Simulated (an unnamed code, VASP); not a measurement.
## NiO: VASP beside the unnamed code

```xyz
4
Lattice="4.2401 2.1200 2.1629 2.1200 4.2401 2.1629 2.1200 2.1200 4.3257" Properties=species:S:1:pos:R:3 pbc="T T T"
Ni    0.0000    0.0000    0.0000
Ni    4.2401    4.2401    4.3257
O     2.1200    2.1200    2.1629
O     6.3601    6.3601    6.4886
```

Alike in both runs: task relaxation of cell and atoms; functional PBE; k mesh 3 × 3 × 3; collinear spin; Hubbard terms Ni d U = 6.0 eV.

|  | VASP | unnamed code |
| --- | --- | --- |
| version | VASP 6.6.1 | unnamed-code development build |
| potentials or method | VASP PAW PBE potentials, release 64 (Ni, O), cutoff 600 eV | PAW hard, scalar-relativistic |
| occupations | fermi-dirac, width 0.1 eV | fermi-dirac |

|  | VASP | unnamed code | unnamed code less VASP |
| --- | --- | --- | --- |
| relaxed volume (Å³/atom) | 9.12 | 9.57 | +0.452 |
| relaxed length of the cell vector where the two differ most in proportion (Å) | 5.103 | 5.185 | +0.0824 |

The programs project onto different local orbitals, so the same U acts differently, and such runs can settle in different states. The unnamed code's warnings: cutoff auto derived.

The k mesh is coarse, so the values compare programs but aren't converged.
